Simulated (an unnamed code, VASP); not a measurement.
# Two plane-wave programs on Al2Cu

The input POSCAR:

```
Al2Cu
1.0
    4.0880282815      0.0000000000      0.0000000000
    0.0000000000      4.0880282815      0.0000000000
    0.0000000000      0.0000000000      2.8513253939
Al Cu
2 1
Direct
    0.5000000000      0.0000000000      0.5000000000
    0.0000000000      0.5000000000      0.5000000000
   -0.0518910388     -0.0518910388     -0.0526071140
```

Contents of INCAR.step1:

```
  PREC = Accurate
  ENCUT = 520
  ISMEAR = 0
  SIGMA = 0.15
  LREAL = F
  LASPH = T
  NELM = 60
  NBANDS = 16
  GGA = PE
  ALGO = Normal
  EDIFF = 1E-4
  LWAVE = T
  LCHARG = F
```

The input INCAR.step2:

```
  PREC = Accurate
  ENCUT = 520
  EDIFF = 1E-6
  ISMEAR = 0
  SIGMA = 0.15
  LREAL = F
  LASPH = T
  NELM = 60
  ALGO = Normal
  ISIF = 2
  LWAVE = F
  LCHARG = T
  METAGGA = R2SCAN
  LMIXTAU = T
  LELF = T
  LVHAR = T
  NBANDS = 16
  ISTART = 1
```

KPOINTS

```
regular mesh
0
Gamma
  12 12 16
```

Input for the unnamed code:

```yaml
crystal:
  lattice:
    - [4.0880282815, 0.0, 0.0]
    - [0.0, 4.0880282815, 0.0]
    - [0.0, 0.0, 2.8513253939]
  atoms:
    - { symbol: Al, position: [0.5, 0.0, 0.5] }
    - { symbol: Al, position: [0.0, 0.5, 0.5] }
    - { symbol: Cu, position: [-0.0518910388, -0.0518910388, -0.052607114] }
basis:
  ecutwfc: 500
kpoints:
  mp_grid: { grid: [12, 12, 16] }
hamiltonian:
  xc: r2scan
scf:
  occupations: { method: gaussian, width: 0.15 }
output:
  forces: true
  stress: true
  eigenvalues: true
```

Alike in both runs: task single point; functional r2SCAN; k mesh 12 × 12 × 16; occupations gaussian, width 0.15 eV; no spin polarisation.

```csv
,VASP,unnamed code
version,VASP 6.6.1,unnamed code
potentials or method,"VASP PAW PBE potentials, release 64 (Al, Cu)","scalar-relativistic, plane waves, PAW"
plane-wave cutoff (eV),520,500
valence electrons in the cell,17,25
```

VASP gave:

```
gap on the k mesh at the Fermi level (eV)                     : none
pressure (GPa)                                                : 3.9
traceless stress, the component that is largest in VASP (GPa) : 2.36
rms of the force components (eV/Å)                            : 1.203
```

What did the unnamed code give for the same quantities?

gap on the k mesh at the Fermi level (eV): none; pressure (GPa): 4.1; traceless stress, the component that is largest in VASP (GPa): 2.35; rms of the force components (eV/Å): 1.201.

VASP's potentials were made for PBE, not for r2SCAN. Atom by atom the forces differ by 0.003 eV/Å (rms over components). A gap of «none» marks a metal or a gap that the smearing closes. VASP's potentials hold 17 valence electrons a cell and the unnamed code's 25, so a difference there can come from the potentials and not from the codes.

How long it took:

- unnamed code: 15 s of wall time on 2 threads of an AMD EPYC 9R45 (Zen 5), started by `dft run input.yaml --threads 2 --pin off --max-ram 5120MiB --backend cpu --events-out ev --progress --plain --runs-dir out`.

Each run was timed once on a host shared with other jobs, which can slow it. A run may also have computed things that aren't shown. The unnamed code was a development build. These times show the scale of the cost.
